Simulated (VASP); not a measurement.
# CdH2O2 (P3m1) in VASP: notebook

CdH2O2 is run at these levels: PBEsol; tasks: single point.

All numbers are computed with VASP 6.6.1; they aren't measurements. Logs are shortened: lines on timing, memory, paths and dates and some standing lists are left out, and cuts for length are marked.

### 1 The cell of the first run

It takes space group P3m1 (No. 156, trigonal). Conventional cell: a = 3.840 Å, b = 3.840 Å, c = 4.575 Å, α = 90.00°, β = 90.00°, γ = 120.00°. Within 3.1 Å of Cd (site symmetry 3m) lie 6 H at 2.22 to 3.01 Å and 6 O at 2.40 to 2.44 Å. Within 1.4 Å of H (site symmetry 3m) lie 1 O at 1.02 Å. H (site symmetry 3m) has 1 O at 1.01 Å within 1.4 Å. Within 1.4 Å of O (site symmetry 3m) lie 1 H at 1.02 Å. O (site symmetry 3m) has 1 H at 1.01 Å within 1.4 Å.

### 2 Single point, PBEsol (strain +0.0300 x Voigt [0, 0, 1, 0, 0, 0])

Input file INCAR:

```
  PREC = Accurate
  ENCUT = 520
  EDIFF = 1E-7
  ISMEAR = 0
  SIGMA = 0.05
  LREAL = False
  LASPH = True
  NELM = 100
  ALGO = Normal
  ISIF = 2
  LWAVE = False
  LCHARG = False
  GGA = PS
  NBANDS = 21
```

Input file KPOINTS:

```
Automatic mesh
0
Gamma
  9 9 6
```

Input file POSCAR:

```
CdH2O2
1.0
    3.8398216553      0.0000000000      0.0000000000
   -1.9199108277      3.3253830995      0.0000000000
    0.0000000000      0.0000000000      4.5746347900
Cd H O
1 2 2
Direct
    0.3333333333      0.6666666667      0.9873000000
    0.0000000000      0.0000000000      0.0080770000
    0.6666666667      0.3333333333      0.4318850000
    0.0000000000      0.0000000000      0.7861940000
    0.6666666667      0.3333333333      0.2118940000
```

Potentials or basis: VASP PAW PBE potentials, release 64 (Cd, H, O).

On the command line:

```sh
$ cat potpaw_PBE.64/Cd/POTCAR potpaw_PBE.64/H/POTCAR potpaw_PBE.64/O/POTCAR > POTCAR
$ mpirun -np 1 vasp_std > vasp.out
```

OUTCAR:

```text
PREC = Accurate
   ENCUT = 520
   EDIFF = 1E-7
   ISMEAR = 0
   LREAL = False
   LASPH = True
   NELM = 100
   ISIF = 2
   GGA = PS

 ion  position               nearest neighbor table
   1  0.333  0.667  0.987-   2 2.22   2 2.22   2 2.22   4 2.40   4 2.40   4 2.40   5 2.44   5 2.44
                             5 2.44
   2  0.000  0.000  0.008-   4 1.02   1 2.22   1 2.22   1 2.22
   3  0.667  0.333  0.432-   5 1.01
   4  0.000  0.000  0.786-   2 1.02   1 2.40   1 2.40   1 2.40
   5  0.667  0.333  0.212-   3 1.01   1 2.44   1 2.44   1 2.44

  LATTYP: Found a hexagonal cell.
 ALAT       =     3.8398216553
 C/A-ratio  =     1.1913664750

  Lattice vectors:

 A1 = (   3.8398216553,   0.0000000000,   0.0000000000)
 A2 = (  -1.9199108277,   3.3253830995,   0.0000000000)
 A3 = (   0.0000000000,   0.0000000000,   4.5746347900)

Analysis of symmetry for initial positions (statically):
=====================================================================
 Subroutine PRICEL returns:
 Original cell was already a primitive cell.

 Routine SETGRP: Setting up the symmetry group for a
 hexagonal supercell.

 Subroutine GETGRP returns: Found  6 space group operations
 (whereof  6 operations were pure point group operations)
 out of a pool of 24 trial point group operations.

The static configuration has the point symmetry C_3v.

Analysis of symmetry for dynamics (positions and initial velocities):
=====================================================================
 Subroutine PRICEL returns:
 Original cell was already a primitive cell.

 Routine SETGRP: Setting up the symmetry group for a
 hexagonal supercell.

 Subroutine GETGRP returns: Found  6 space group operations
 (whereof  6 operations were pure point group operations)
 out of a pool of 24 trial point group operations.

The dynamic configuration has the point symmetry C_3v.

 Subroutine INISYM returns: Found  6 space group operations
 (whereof  6 operations are pure point group operations),
 and found     1 'primitive' translations

----------------------------------------------------------------------------------------

                                     Primitive cell

  volume of cell :      58.4130

  direct lattice vectors                    reciprocal lattice vectors
     3.839821655  0.000000000  0.000000000     0.260428762  0.150358616  0.000000000
    -1.919910828  3.325383100  0.000000000     0.000000000  0.300717232  0.000000000
     0.000000000  0.000000000  4.574634790     0.000000000  0.000000000  0.218596685

  length of vectors
     3.839821655  3.839821655  4.574634790     0.300717232  0.300717232  0.218596685

  position of ions in fractional coordinates (direct lattice)
     0.333333333  0.666666667  0.987300000
     0.000000000  0.000000000  0.008077000
     0.666666667  0.333333333  0.431885000
     0.000000000  0.000000000  0.786194000
     0.666666667  0.333333333  0.211894000

  ion indices of the primitive-cell ions
   primitive index   ion index
                 1           1
                 2           2
                 3           3
                 4           4
                 5           5

----------------------------------------------------------------------------------------

 KPOINTS: Automatic mesh

Automatic generation of k-mesh.
 Grid dimensions read from file:
 generate k-points for:    9    9    6

 Generating k-lattice:

  Cartesian coordinates                     Fractional coordinates (reciprocal lattice)
     0.028936529  0.016706513  0.000000000     0.111111111  0.000000000  0.000000000
     0.000000000  0.033413026  0.000000000     0.000000000  0.111111111  0.000000000
     0.000000000  0.000000000  0.036432781     0.000000000  0.000000000  0.166666667

  Length of vectors
     0.033413026  0.033413026  0.036432781

  Shift w.r.t. Gamma in fractional coordinates (k-lattice)
     0.000000000  0.000000000  0.000000000

 Subroutine IBZKPT returns following result:
 ===========================================

 Found     62 irreducible k-points:

 Following reciprocal coordinates:
            Coordinates               Weight
  0.000000  0.000000  0.000000      1.000000
  0.111111  0.000000  0.000000      6.000000
  0.222222  0.000000  0.000000      6.000000
  0.333333  0.000000  0.000000      6.000000
  0.444444  0.000000  0.000000      6.000000
  0.111111  0.111111  0.000000      6.000000
[... 16 lines left out ...]
  0.222222  0.111111  0.166667     12.000000
 -0.111111  0.333333  0.166667     12.000000
 [... further k-points ...]
   k-points           NKPTS =     62   k-points in BZ     NKDIM =     62   number of bands    NBANDS=     21
   number of dos      NEDOS =    301   number of ions     NIONS =      5
   total plane-waves  NPLWV =  32400
   dimension x,y,z NGX =    30 NGY =   30 NGZ =   36
   dimension x,y,z NGXF=    60 NGYF=   60 NGZF=   72
   ions per type =               1   2   2
   NGX,Y,Z   is equivalent  to a cutoff of  12.99, 12.99, 13.08 a.u.
   NGXF,Y,Z  is equivalent  to a cutoff of  25.98, 25.98, 26.17 a.u.
 SYSTEM =  unknown system
   PREC   = accura    normal or accurate (medium, high low for compatibility)
   ISTART =      0    job   : 0-new  1-cont  2-samecut
   ICHARG =      2    charge: 1-file 2-atom 10-const
   ISPIN  =      1    spin polarized calculation?
   LNONCOLLINEAR =      F non collinear calculations
   LSORBIT =      F    spin-orbit coupling
   LASPH  =      T    aspherical Exc in radial PAW
   ENCUT  =  520.0 eV  38.22 Ry    6.18 a.u.   7.14  7.14  8.51*2*pi/ulx,y,z
   NELM   =    100;   NELMIN=  2; NELMDL= -5     # of ELM steps
   EDIFF  = 0.1E-06   stopping-criterion for ELM
   LREAL  =      F    real-space projection
   EDIFFG = 0.1E-05   stopping-criterion for IOM
   NSW    =      0    number of steps for IOM
   IBRION =     -1    ionic relax: 0-MD 1-quasi-New 2-CG
   NFREE  =      0    steps in history (QN), initial steepest desc. (CG)
   ISIF   =      2    stress and relaxation
   ISYM   =      2    0-nonsym 1-usesym 2-fastsym
   POTIM  = 0.5000    time-step for ionic-motion
   TEBEG  =    0.0;   TEEND  =   0.0 temperature during run
   PSTRESS=    0.0 pullay stress
   NELECT =      26.0000    total number of electrons
   NUPDOWN=      -1.0000    fix difference up-down
   EMIN   =  10.00;   EMAX   =-10.00  energy-range for DOS
   EFERMI =   0.00;   METHOD = LEGACY
   ISMEAR =     0;   SIGMA  =   0.05  broadening in eV -4-tet -1-fermi 0-gaus
   EFERMI_NEDOS =   21; number of points for ismear=-14 and -15
   IALGO  =     38    algorithm
   IMIX   =      4    mixing-type and parameters
     AMIX     =   0.40;   BMIX     =  1.00
     AMIX_MAG =   1.60;   BMIX_MAG =  1.00
  volume/ion in A,a.u.               =      11.68        78.84
  Fermi-wavevector in a.u.,A,eV,Ry     =   1.249960  2.362082 21.257753  1.562401
  Thomas-Fermi vector in A             =   2.383977
   LORBIT       =      0    0 simple, 1 ext, 2 COOP (PROOUT), +10 PAW based schemes
   GGA     = PS    functional components
   LHFCALC =     F    Hartree Fock is set to
   AEXX    =    0.0000 exact exchange contribution
   IVDW    =     0    specifies the selected vdW correction
   LEPSILON=     F    determine dielectric tensor
   LRPA    =     F    only Hartree local field effects (RPA)
 non-spin polarized calculation
 Gauss-broadening in eV      SIGMA  =   0.05
  energy-cutoff  :      520.00
  volume of cell :       58.41
 maximum number of plane-waves:      1593
 NGX is ok and might be reduce to    30

 number of electron      26.0000000 magnetization

 Free energy of the ion-electron system (eV)
  ---------------------------------------------------
  ext. energy  EPLUGINS =         0.00000000
  ---------------------------------------------------
  free energy    TOTEN  =       -22.46606529 eV

  energy without entropy =      -22.46606529  energy(sigma->0) =      -22.46606529

 E-fermi :  -0.8850     XC(G=0):  -9.3048

 val. band max:       -1.1626932387   @ k =   0.4444   0.0000   0.0000
 cond. band min:      -0.0446868336   @ k =   0.0000   0.0000   0.0000
 fundamental gap:      1.1180064051
 Fermi energy:        -0.8849963641

 k-point     1 :       0.0000    0.0000    0.0000
  band No.  band energies     occupation
      1     -19.1453      2.00000
      2     -18.1338      2.00000
      3      -8.0608      2.00000
      4      -7.8696      2.00000
      5      -7.8696      2.00000
      6      -7.2959      2.00000
[... 13 lines left out ...]
     20      12.6126      0.00000
     21      14.7389      0.00000

 k-point     2 :       0.1111    0.0000    0.0000
  band No.  band energies     occupation
      1     -19.1107      2.00000
      2     -18.1546      2.00000
      3      -8.0378      2.00000
      4      -7.8257      2.00000
      5      -7.8028      2.00000
      6      -7.3141      2.00000
[... 13 lines left out ...]
     20      12.1091      0.00000
     21      14.8511      0.00000

 k-point     3 :       0.2222    0.0000    0.0000
  band No.  band energies     occupation
      1     -19.0194      2.00000
      2     -18.2100      2.00000
      3      -7.9509      2.00000
      4      -7.7151      2.00000
      5      -7.6874      2.00000
      6      -7.3250      2.00000
[... 13 lines left out ...]
     20      12.5621      0.00000
     21      14.2740      0.00000
[... 457 lines left out ...]
 k-point    23 :       0.2222    0.1111    0.1667
  band No.  band energies     occupation
      1     -18.9274      2.00000
      2     -18.2712      2.00000
      3      -7.8242      2.00000
      4      -7.7157      2.00000
      5      -7.6159      2.00000
      6      -7.3157      2.00000
[... 13 lines left out ...]
     20      12.4354      0.00000
     21      13.4364      0.00000

 k-point    24 :      -0.1111    0.3333    0.1667
  band No.  band energies     occupation
      1     -18.9294      2.00000
      2     -18.2685      2.00000
      3      -7.9057      2.00000
      4      -7.6556      2.00000
      5      -7.6120      2.00000
      6      -7.3180      2.00000
[... 13 lines left out ...]
     20      12.3720      0.00000
     21      13.1427      0.00000

 [... further k-points ...]
[... 5 lines left out ...]
  --------------------------------------------------------------------------------------
  -------------------------------------------------------------------------------------
  Total       -2.0343889     -2.0343889     -3.1913091      0.0000000      0.0000000      0.0000000
  in kB      -55.8001521    -55.8001521    -87.5326914      0.0000000      0.0000000      0.0000000
  external PRESSURE =     -66.3776652 kB  Pullay stress =       0.0000000 kB

 VOLUME and BASIS-vectors are now :
 -----------------------------------------------------------------------------
  energy-cutoff  :      520.00
  volume of cell :       58.41
      direct lattice vectors                 reciprocal lattice vectors
     3.839821655  0.000000000  0.000000000     0.260428762  0.150358616  0.000000000
    -1.919910828  3.325383100  0.000000000     0.000000000  0.300717232  0.000000000
     0.000000000  0.000000000  4.574634790     0.000000000  0.000000000  0.218596685

 POSITION                                       TOTAL-FORCE (eV/Angst)
 -----------------------------------------------------------------------------------
     -0.00000      2.21692      4.51654        -0.000000     -0.000000     -0.014584
      0.00000      0.00000      0.03695         0.000000     -0.000000     -0.820588
      1.91991      1.10846      1.97572         0.000000      0.000000     -1.092143
      0.00000      0.00000      3.59655         0.000000     -0.000000      1.345305
      1.91991      1.10846      0.96934        -0.000000      0.000000      0.582009
 -----------------------------------------------------------------------------------
    total drift:                                0.000000      0.000000      0.000230

  FREE ENERGIE OF THE ION-ELECTRON SYSTEM (eV)
  ---------------------------------------------------
  free  energy   TOTEN  =       -22.4660652920 eV

  energy  without entropy=      -22.4660652920  energy(sigma->0) =      -22.46606529
```

Wall time 84 s (1 thread of Intel Xeon 8481C, shared host); peak memory 0.22 GiB.

Results:

```yaml
Free_energy: -22.4661 eV
Pressure: -6.6 GPa
Largest_force: 1.345 eV/Å
Band_gap_on_the_k_mesh: 1.12 eV (least direct gap 1.58 eV)
```

Forces in eV/Å, atoms in the order of the input:
```
Cd   0.000  0.000 -0.015
H    0.000  0.000 -0.821
H    0.000  0.000 -1.092
O    0.000  0.000  1.345
O    0.000  0.000  0.582
```

Caveat: the cell differs from its parent crystal (strain +0.0300 x Voigt [0, 0, 1, 0, 0, 0]); the cell stands under tension; the PAW data sets were made with another functional, which shifts forces and pressure a little. A k mesh can miss the band edges.

### 3 Single point, PBEsol (strain -0.0100 x Voigt [0, 0, 1, 0, 0, 0])

Input file INCAR:

```
PREC = Accurate ; ENCUT = 520
EDIFF = 1E-6 ; ISMEAR = 0
SIGMA = 0.05 ; LREAL = F
LASPH = T ; NELM = 60
ALGO = Normal ; ISIF = 2
LWAVE = F ; LCHARG = F
GGA = PS ; NBANDS = 21
```

KPOINTS is that of step 2.

POSCAR: that of step 2 with these lines changed.

```diff
@@ -4,3 +4,3 @@
    -1.9199108277      3.3253830995      0.0000000000
-    0.0000000000      0.0000000000      4.5746347900
+    0.0000000000      0.0000000000      4.3969790700
 Cd H O
```

Potentials or basis: VASP PAW PBE potentials, release 64 (Cd, H, O).

On the command line:

```sh
$ cat potpaw_PBE.64/Cd/POTCAR potpaw_PBE.64/H/POTCAR potpaw_PBE.64/O/POTCAR > POTCAR
$ mpirun -np 1 vasp_std > vasp.out
```

Wall time 71 s (1 thread of Intel Xeon 6975P-C (Granite Rapids), shared host); peak memory 0.22 GiB.

It converged, with:

```yaml
Free_energy: -22.5169 eV
Pressure: -2.7 GPa
Largest_force: 0.965 eV/Å
Band_gap_on_the_k_mesh: 1.13 eV (least direct gap 1.67 eV)
```

Forces in eV/Å, atoms in the order of the input:
```
Cd   0.000  0.000 -0.054
H    0.000  0.000  0.707
H    0.000  0.000  0.653
O    0.000  0.000 -0.341
O    0.000  0.000 -0.965
```

Stress tensor (GPa, compression positive):
```
-4.83  0.00  0.00
 0.00 -4.83  0.00
 0.00  0.00  1.58
```

Levels at points of the mesh, in eV from the valence-band top:
```tsv
k point	band 9	band 10	band 11	band 12	band 13	band 14	band 15	band 16	band 17	band 18
(0.00, 0.00, 0.00)	-3.81	-0.96	-0.96	-0.54	-0.54	1.13	6.13	10.13	10.72	10.72
(0.00, 0.00, 0.50)	-4.55	-1.08	-1.08	-0.38	-0.38	3.02	4.68	10.42	10.76	10.76
```

Caveat: the cell differs from its parent crystal (strain -0.0100 x Voigt [0, 0, 1, 0, 0, 0]); the stress differs along the axes, from -5 to 2 GPa; the PAW data sets were made with another functional, which shifts forces and pressure a little. A k mesh can miss the band edges.

[end of part 1 of 2]
